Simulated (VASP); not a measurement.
# GaN (R3m) in VASP: notebook

Runs on GaN. Level: r2SCAN. Tasks: single point.

Program: VASP 6.6.1. These are calculated values, not measurements. Logs are shortened: lines on timing, memory, paths and dates and some standing lists are left out, and cuts for length are marked.

## Step 1: The cell of the first run

It takes space group R3m (No. 160, trigonal). Conventional cell: a = 3.565 Å, b = 3.565 Å, c = 6.200 Å, α = 90.00°, β = 90.00°, γ = 120.00°. Ga (site symmetry 3m) has 1 N at 1.55 Å within 2.1 Å. N (site symmetry 3m) has 1 Ga at 1.55 Å within 2.1 Å.

## Step 2: Single point, r2SCAN

Input file POSCAR:

```
GaN
1.0
   -0.4873764429      2.0335361928      2.0335361928
    2.0335361928     -0.4873764429      2.0335361928
    2.0335361928      2.0335361928     -0.4873764429
Ga N
1 1
Direct
    0.0000000000      0.0000000000      0.0000000000
    0.7500000000      0.7500000000      0.7500000000
```

Input file INCAR.step1:

```
PREC = Accurate ; ENCUT = 520
ISMEAR = 0 ; SIGMA = 0.05
LREAL = False ; LASPH = True
NELM = 80 ; NBANDS = 16
GGA = PE ; ALGO = Normal
EDIFF = 1E-4 ; LWAVE = True
LCHARG = False
```

Input file INCAR.step2:

```
PREC = Accurate ; ENCUT = 520
EDIFF = 1E-7 ; ISMEAR = 0
SIGMA = 0.05 ; LREAL = False
LASPH = True ; NELM = 80
ALGO = Normal ; ISIF = 2
LWAVE = False ; LCHARG = True
METAGGA = R2SCAN ; LMIXTAU = True
LELF = True ; LVHAR = True
NBANDS = 16 ; ISTART = 1
```

Input file KPOINTS:

```
regular mesh
0
Gamma
  12 12 12
```

Potentials or basis: VASP PAW PBE potentials, release 64 (Ga_d, N).

Run with:

```bash
$ cat potpaw_PBE.64/Ga_d/POTCAR potpaw_PBE.64/N/POTCAR > POTCAR
$ cp INCAR.step1 INCAR
$ mpirun -np 1 vasp_std > vasp.out
$ cp INCAR.step2 INCAR
$ mpirun -np 1 vasp_std > vasp.out
```

OUTCAR:

```text
PREC = Accurate
   ENCUT = 520
   EDIFF = 1E-7
   ISMEAR = 0
   LREAL = False
   LASPH = True
   NELM = 80
   ISIF = 2
   METAGGA = R2SCAN
   ISTART = 1

 ion  position               nearest neighbor table
   1  0.000  0.000  0.000-   2 1.55   2 2.12   2 2.12   2 2.12
   2  0.750  0.750  0.750-   1 1.55   1 2.12   1 2.12   1 2.12

  LATTYP: Found a trigonal (rhomboedric) cell.
 ALAT       =     2.9168604169
 COS(alpha) =     0.2530624440

  Lattice vectors:

 A1 = (  -0.4873764429,   2.0335361928,   2.0335361928)
 A2 = (   2.0335361928,  -0.4873764429,   2.0335361928)
 A3 = (   2.0335361928,   2.0335361928,  -0.4873764429)

Analysis of symmetry for initial positions (statically):
=====================================================================
 Subroutine PRICEL returns:
 Original cell was already a primitive cell.

 Routine SETGRP: Setting up the symmetry group for a
 trigonal (rhombohedral) supercell.

 Subroutine GETGRP returns: Found  6 space group operations
 (whereof  6 operations were pure point group operations)
 out of a pool of 12 trial point group operations.

The static configuration has the point symmetry C_3v.

Analysis of symmetry for dynamics (positions and initial velocities):
=====================================================================
 Subroutine PRICEL returns:
 Original cell was already a primitive cell.

 Routine SETGRP: Setting up the symmetry group for a
 trigonal (rhombohedral) supercell.

 Subroutine GETGRP returns: Found  6 space group operations
 (whereof  6 operations were pure point group operations)
 out of a pool of 12 trial point group operations.

The dynamic configuration has the point symmetry C_3v.

 Subroutine INISYM returns: Found  6 space group operations
 (whereof  6 operations are pure point group operations),
 and found     1 'primitive' translations

----------------------------------------------------------------------------------------

                                     Primitive cell

  volume of cell :      22.7490

  direct lattice vectors                    reciprocal lattice vectors
    -0.487376443  2.033536193  2.033536193    -0.171336712  0.225345024  0.225345024
     2.033536193 -0.487376443  2.033536193     0.225345024 -0.171336712  0.225345024
     2.033536193  2.033536193 -0.487376443     0.225345024  0.225345024 -0.171336712

  length of vectors
     2.916860417  2.916860417  2.916860417     0.361824582  0.361824582  0.361824582

  position of ions in fractional coordinates (direct lattice)
     0.000000000  0.000000000  0.000000000
     0.750000000  0.750000000  0.750000000

  ion indices of the primitive-cell ions
   primitive index   ion index
                 1           1
                 2           2

----------------------------------------------------------------------------------------

 KPOINTS: regular mesh

Automatic generation of k-mesh.
 Grid dimensions read from file:
 generate k-points for:   12   12   12

 Generating k-lattice:

  Cartesian coordinates                     Fractional coordinates (reciprocal lattice)
    -0.014278059  0.018778752  0.018778752     0.083333333  0.000000000 -0.000000000
     0.018778752 -0.014278059  0.018778752     0.000000000  0.083333333 -0.000000000
     0.018778752  0.018778752 -0.014278059    -0.000000000 -0.000000000  0.083333333

  Length of vectors
     0.030152049  0.030152049  0.030152049

  Shift w.r.t. Gamma in fractional coordinates (k-lattice)
     0.000000000  0.000000000  0.000000000

 Subroutine IBZKPT returns following result:
 ===========================================

 Found    189 irreducible k-points:

 Following reciprocal coordinates:
            Coordinates               Weight
  0.000000  0.000000  0.000000      1.000000
  0.083333  0.000000  0.000000      6.000000
  0.166667  0.000000  0.000000      6.000000
  0.250000  0.000000 -0.000000      6.000000
  0.333333  0.000000  0.000000      6.000000
  0.416667  0.000000  0.000000      6.000000
[... 16 lines left out ...]
  0.500000  0.166667  0.000000     12.000000
 -0.416667  0.166667  0.000000     12.000000
 [... further k-points ...]
   k-points           NKPTS =    189   k-points in BZ     NKDIM =    189   number of bands    NBANDS=     16
   number of dos      NEDOS =    301   number of ions     NIONS =      2
   total plane-waves  NPLWV =  13824
   dimension x,y,z NGX =    24 NGY =   24 NGZ =   24
   dimension x,y,z NGXF=    48 NGYF=   48 NGZF=   48
   ions per type =               1   1
   NGX,Y,Z   is equivalent  to a cutoff of  13.68, 13.68, 13.68 a.u.
   NGXF,Y,Z  is equivalent  to a cutoff of  27.36, 27.36, 27.36 a.u.
 SYSTEM =  unknown system
   PREC   = accura    normal or accurate (medium, high low for compatibility)
   ISTART =      1    job   : 0-new  1-cont  2-samecut
   ICHARG =      0    charge: 1-file 2-atom 10-const
   ISPIN  =      1    spin polarized calculation?
   LNONCOLLINEAR =      F non collinear calculations
[... 115 lines left out ...]
      6      -8.0706      2.00000
[... 8 lines left out ...]
     15      24.1573      0.00000
     16      25.3836      0.00000

 k-point     6 :       0.4167    0.0000    0.0000
  band No.  band energies     occupation
      1     -11.9194      2.00000
      2      -9.1966      2.00000
      3      -8.9377      2.00000
      4      -8.7394      2.00000
      5      -8.7015      2.00000
      6      -7.7014      2.00000
[... 8 lines left out ...]
     15      24.3274      0.00000
     16      24.7919      0.00000

 k-point     7 :       0.5000    0.0000   -0.0000
  band No.  band energies     occupation
      1     -11.8798      2.00000
      2      -9.1961      2.00000
      3      -8.9221      2.00000
      4      -8.7369      2.00000
      5      -8.7029      2.00000
      6      -7.5236      2.00000
[... 8 lines left out ...]
     15      24.3419      0.00000
     16      24.5341      0.00000

 k-point     8 :       0.0833    0.0833    0.0000
  band No.  band energies     occupation
      1     -12.4858      2.00000
      2      -9.2057      2.00000
      3      -9.1857      2.00000
      4      -8.8245      2.00000
      5      -8.6655      2.00000
      6      -8.6567      2.00000
[... 8 lines left out ...]
     15      24.3460      0.00000
     16      26.0844      0.00000

 k-point     9 :       0.1667    0.0833    0.0000
  band No.  band energies     occupation
      1     -12.3625      2.00000
      2      -9.1955      2.00000
      3      -9.1273      2.00000
      4      -8.7943      2.00000
      5      -8.6760      2.00000
      6      -8.6038      2.00000
[... 8 lines left out ...]
     15      24.4624      0.00000
     16      25.7316      0.00000
[... 172 lines left out ...]
 k-point    19 :       0.1667    0.1667    0.0000
  band No.  band energies     occupation
      1     -12.2601      2.00000
      2      -9.1651      2.00000
      3      -9.0882      2.00000
      4      -8.8023      2.00000
      5      -8.6728      2.00000
      6      -8.5473      2.00000
[... 8 lines left out ...]
     15      25.0270      0.00000
     16      25.5236      0.00000

 k-point    20 :       0.2500    0.1667    0.0000
  band No.  band energies     occupation
      1     -12.1106      2.00000
      2      -9.1483      2.00000
      3      -9.0123      2.00000
      4      -8.8058      2.00000
      5      -8.6814      2.00000
      6      -8.3734      2.00000
[... 8 lines left out ...]
     15      24.8657      0.00000
     16      25.7141      0.00000

 k-point    21 :       0.3333    0.1667    0.0000
  band No.  band energies     occupation
      1     -11.9618      2.00000
      2      -9.1420      2.00000
      3      -8.9383      2.00000
      4      -8.8016      2.00000
      5      -8.6924      2.00000
      6      -8.0625      2.00000
[... 8 lines left out ...]
     15      24.6162      0.00000
     16      25.8309      0.00000

 k-point    22 :       0.4167    0.1667    0.0000
  band No.  band energies     occupation
      1     -11.8541      2.00000
      2      -9.1413      2.00000
      3      -8.8933      2.00000
      4      -8.7894      2.00000
      5      -8.7020      2.00000
      6      -7.6669      2.00000
[... 8 lines left out ...]
     15      24.2965      0.00000
     16      26.3045      0.00000

 k-point    23 :       0.5000    0.1667    0.0000
  band No.  band energies     occupation
      1     -11.8071      2.00000
      2      -9.1427      2.00000
      3      -8.8822      2.00000
      4      -8.7760      2.00000
      5      -8.7084      2.00000
      6      -7.3689      2.00000
[... 8 lines left out ...]
     15      23.9918      0.00000
     16      26.8768      0.00000

 k-point    24 :      -0.4167    0.1667    0.0000
  band No.  band energies     occupation
      1     -11.8250      2.00000
      2      -9.1440      2.00000
      3      -8.9017      2.00000
      4      -8.7732      2.00000
      5      -8.7081      2.00000
      6      -7.3872      2.00000
[... 8 lines left out ...]
     15      23.7318      0.00000
     16      27.2672      0.00000

 [... further k-points ...]

------------------------ aborting loop because EDIFF is reached ----------------------------------------

  FORCE on cell =-STRESS in cart. coord.  units (eV):
  Direction    XX          YY          ZZ          XY          YZ          ZX
  --------------------------------------------------------------------------------------
  -------------------------------------------------------------------------------------
  Total        5.9137346      5.9137346      5.9137346      9.1976589      9.1976589      9.1976589
  in kB      416.4958533    416.4958533    416.4958533    647.7779374    647.7779374    647.7779374
  external PRESSURE =     416.4958533 kB  Pullay stress =       0.0000000 kB

 VOLUME and BASIS-vectors are now :
 -----------------------------------------------------------------------------
  energy-cutoff  :      520.00
  volume of cell :       22.75
      direct lattice vectors                 reciprocal lattice vectors
    -0.487376443  2.033536193  2.033536193    -0.171336712  0.225345024  0.225345024
     2.033536193 -0.487376443  2.033536193     0.225345024 -0.171336712  0.225345024
     2.033536193  2.033536193 -0.487376443     0.225345024  0.225345024 -0.171336712

 POSITION                                       TOTAL-FORCE (eV/Angst)
 -----------------------------------------------------------------------------------
      0.00000      0.00000      0.00000         7.082052      7.082052      7.082052
      2.68477      2.68477      2.68477        -7.082052     -7.082052     -7.082052
 -----------------------------------------------------------------------------------
    total drift:                               -0.004030     -0.004030     -0.004030

  FREE ENERGIE OF THE ION-ELECTRON SYSTEM (eV)
  ---------------------------------------------------
  free  energy   TOTEN  =       -19.0773769047 eV

  energy  without entropy=      -19.0773769047  energy(sigma->0) =      -19.07737690
```

It took 2 min on 1 thread of Intel Xeon Platinum 8488C (Sapphire Rapids), shared host; peak memory 0.19 GiB.

Results:

```
Free energy            : -19.0774 eV
Pressure               : 41.6 GPa
Largest force          : 12.266 eV/Å
Band gap on the k mesh : 0.71 eV, direct
```

Forces in eV/Å, atoms in the order of the input:
```
Ga   7.082  7.082  7.082
N   -7.082 -7.082 -7.082
```

Caveat: the PAW data sets were made with another functional, which shifts forces and pressure a little.

## Step 3: Single point, r2SCAN

Input file POSCAR:

```
GaN
1.0
    0.5481887746      2.5537574621      2.5537574621
    2.5537574621      0.5481887746      2.5537574621
    2.5537574621      2.5537574621      0.5481887746
Ga N
1 1
Direct
    0.0000000000      0.0000000000      0.0000000000
    0.7500000000      0.7500000000      0.7500000000
```

Input file INCAR.step1:

```
SYSTEM = GaN
PREC = Accurate ; ENCUT = 520
ISMEAR = 0 ; SIGMA = 0.05
LREAL = .False. ; LASPH = .True.
NELM = 100 ; NBANDS = 16
GGA = PE ; ALGO = Normal
EDIFF = 1E-4 ; LWAVE = .True.
LCHARG = .False.
```

Input file INCAR.step2:

```
SYSTEM = GaN
PREC = Accurate ; ENCUT = 520
EDIFF = 1E-7 ; ISMEAR = 0
SIGMA = 0.05 ; LREAL = .False.
LASPH = .True. ; NELM = 100
ALGO = Normal ; ISIF = 2
LWAVE = .False. ; LCHARG = .True.
METAGGA = R2SCAN ; LMIXTAU = .True.
LELF = .True. ; LVHAR = .True.
NBANDS = 16 ; ISTART = 1
```

Input file KPOINTS:

```
regular mesh
0
Gamma
  12 12 12
  0 0 0
```

Potentials or basis: VASP PAW PBE potentials, release 64 (Ga_d, N).

Run with:

```bash
$ cat potpaw_PBE.64/Ga_d/POTCAR potpaw_PBE.64/N/POTCAR > POTCAR
$ cp INCAR.step1 INCAR
$ mpirun -np 1 vasp_std > vasp.out
$ cp INCAR.step2 INCAR
$ mpirun -np 1 vasp_std > vasp.out
```

Wall time 3.7 min (1 thread of Intel Xeon Platinum 8488C (Sapphire Rapids), shared host); peak memory 0.21 GiB.

The run converged. Its results:

```
Free energy            : -20.0387 eV
Pressure               : 28.0 GPa
Largest force          : 0.325 eV/Å
Band gap on the k mesh : zero (band 9 reaches 5.95 eV, above the bottom of band 10 at 5.78 eV)
```

Forces on the atoms (eV/Å):
```
Ga  -0.188 -0.188 -0.188
N    0.188  0.188  0.188
```

Stress tensor (GPa, compression positive):
```
 28.02 -33.55 -33.55
-33.55  28.02 -33.55
-33.55 -33.55  28.02
```

Levels at points of the mesh, in eV from the Fermi level:
```csv
k point,band 6,band 7,band 8,band 9,band 10,band 11,band 12,band 13
"(0.00, 0.00, 0.00)",-14.47,-2.81,-1.18,0.11,0.11,9.51,13.84,13.84
"(0.50, 0.00, 0.00)",-12.73,-7.79,-2.33,-1.59,2.60,6.79,10.67,11.91
"(0.50, 0.50, 0.00)",-12.65,-7.15,-4.07,-2.10,2.06,7.45,9.98,14.75
"(0.50, 0.50, 0.50)",-14.24,-8.32,-0.13,-0.13,5.26,8.54,14.02,14.02
```

Caveat: the PAW data sets were made with another functional, which shifts forces and pressure a little.

## Step 4: Single point, r2SCAN

Input file POSCAR:

```
GaN
1.0
   -0.7110425004      1.9553668762      1.9553668762
    1.9553668762     -0.7110425004      1.9553668762
    1.9553668762      1.9553668762     -0.7110425004
Ga N
1 1
Direct
    0.0000000000      0.0000000000      0.0000000000
    0.7500000000      0.7500000000      0.7500000000
```

INCAR.step1 is that of step 3.

INCAR.step2 is that of step 3.

Input file KPOINTS:

```
Automatic mesh
0
Gamma
  12 12 12
  0 0 0
```

Run with:

```bash
$ cat potpaw_PBE.64/Ga_d/POTCAR potpaw_PBE.64/N/POTCAR > POTCAR
$ cp INCAR.step1 INCAR
$ mpirun -np 1 vasp_std > vasp.out
$ cp INCAR.step2 INCAR
$ mpirun -np 1 vasp_std > vasp.out
```

It took 1.7 min on 1 thread of Intel Xeon Platinum 8488C (Sapphire Rapids), shared host; peak memory 0.19 GiB.

The run converged. Its results:

```
Free energy            : -14.8248 eV
Pressure               : 99.0 GPa
Largest force          : 29.893 eV/Å
Band gap on the k mesh : 0.09 eV, indirect (least direct gap 0.43 eV)
```

Forces in eV/Å, atoms in the order of the input:
```
Ga   17.259  17.259  17.259
N   -17.259 -17.259 -17.259
```

Stress tensor (GPa, compression positive):
```
 98.99 116.28 116.28
116.28  98.99 116.28
116.28 116.28  98.99
```

Levels at points of the mesh, in eV from the valence-band top:
| k point | band 6 | band 7 | band 8 | band 9 | band 10 | band 11 | band 12 | band 13 |
| --- | --- | --- | --- | --- | --- | --- | --- | --- |
| (0.00, 0.00, 0.00) | -14.44 | -0.40 | -0.35 | -0.35 | 0.09 | 8.10 | 8.10 | 17.67 |
| (0.50, 0.00, 0.00) | -13.02 | -7.54 | -0.13 | -0.03 | 4.02 | 7.62 | 10.60 | 15.46 |
| (0.50, 0.50, 0.00) | -11.92 | -5.74 | -5.12 | -0.28 | 1.71 | 8.81 | 11.72 | 13.21 |
| (0.50, 0.50, 0.50) | -10.87 | -5.02 | -3.45 | -3.45 | 2.59 | 6.50 | 6.50 | 8.80 |

Caveat: the PAW data sets were made with another functional, which shifts forces and pressure a little.

## Step 5: Single point, r2SCAN

Input file POSCAR:

```
GaN
1.0
   -0.2374128762      2.1367158859      2.1367158859
    2.1367158859     -0.2374128762      2.1367158859
    2.1367158859      2.1367158859     -0.2374128762
Ga N
1 1
Direct
    0.0000000000      0.0000000000      0.0000000000
    0.7500000000      0.7500000000      0.7500000000
```

Input file INCAR.step1:

```
PREC = Accurate ; ENCUT = 520
ISMEAR = 0 ; SIGMA = 0.05
LREAL = False ; LASPH = True
NELM = 80 ; NBANDS = 16
GGA = PE ; ALGO = Normal
EDIFF = 1E-4 ; LWAVE = True
LCHARG = False
```

Input file INCAR.step2:

```
PREC = Accurate ; ENCUT = 520
EDIFF = 1E-6 ; ISMEAR = 0
SIGMA = 0.05 ; LREAL = False
LASPH = True ; NELM = 80
ALGO = Normal ; ISIF = 2
LWAVE = False ; LCHARG = False
METAGGA = R2SCAN ; LMIXTAU = True
NBANDS = 16 ; ISTART = 1
```

Input file KPOINTS:

```
Automatic mesh
0
Gamma
  12 12 12
```

Run with:

```bash
$ cat potpaw_PBE.64/Ga_d/POTCAR potpaw_PBE.64/N/POTCAR > POTCAR
$ cp INCAR.step1 INCAR
$ mpirun -np 1 vasp_std > vasp.out
$ cp INCAR.step2 INCAR
$ mpirun -np 1 vasp_std > vasp.out
```

Wall time 82 s (1 thread of Intel Xeon Platinum 8488C (Sapphire Rapids), shared host); peak memory 0.19 GiB.

Results (log left out):

```yaml
Free_energy: -21.3333 eV
Pressure: 9.5 GPa
Largest_force: 3.186 eV/Å
Band_gap_on_the_k_mesh: 1.45 eV, direct
```

Forces on the atoms (eV/Å):
```
Ga   1.839  1.839  1.839
N   -1.839 -1.839 -1.839
```

Stress tensor (GPa, compression positive):
```
 9.49 25.70 25.70
25.70  9.49 25.70
25.70 25.70  9.49
```

Levels at points of the mesh, in eV from the valence-band top:
| k point | band 6 | band 7 | band 8 | band 9 | band 10 | band 11 | band 12 | band 13 |
| --- | --- | --- | --- | --- | --- | --- | --- | --- |
| (0.00, 0.00, 0.00) | -13.78 | -0.39 | -0.39 | 0.00 | 1.45 | 9.58 | 9.58 | 14.34 |
| (0.50, 0.00, 0.00) | -12.76 | -7.52 | -0.95 | -0.92 | 5.14 | 8.68 | 10.42 | 13.24 |
| (0.50, 0.50, 0.00) | -12.17 | -6.45 | -3.73 | -2.20 | 3.15 | 7.63 | 11.82 | 13.97 |
| (0.50, 0.50, 0.50) | -11.96 | -7.06 | -2.00 | -2.00 | 3.71 | 9.25 | 9.25 | 9.62 |

Caveat: the PAW data sets were made with another functional, which shifts forces and pressure a little.

## Step 6: The runs side by side

```csv
cell,gap on the mesh (eV),pressure (GPa),largest force (eV/Å)
"a = 2.917 Å, angles 75.3°, 2 atoms",0.71,41.6,12.27
"a = 3.653 Å, angles 45.7°, 2 atoms",none,28.0,0.33
"a = 2.855 Å, angles 82.7°, 2 atoms",0.09,99.0,29.89
"a = 3.031 Å, angles 67.3°, 2 atoms",1.45,9.5,3.19
```

Alike in all rows: task single point; level r2SCAN; potentials or basis VASP PAW PBE potentials, release 64 (Ga_d, N); no spin polarisation; k mesh 12 × 12 × 12; cutoff (eV) 520; smearing gaussian 0.05 eV.

Caveats: the PAW data sets were made with another functional, which shifts forces and pressure a little.

Absolute energies hang on the potentials; compare differences alone.
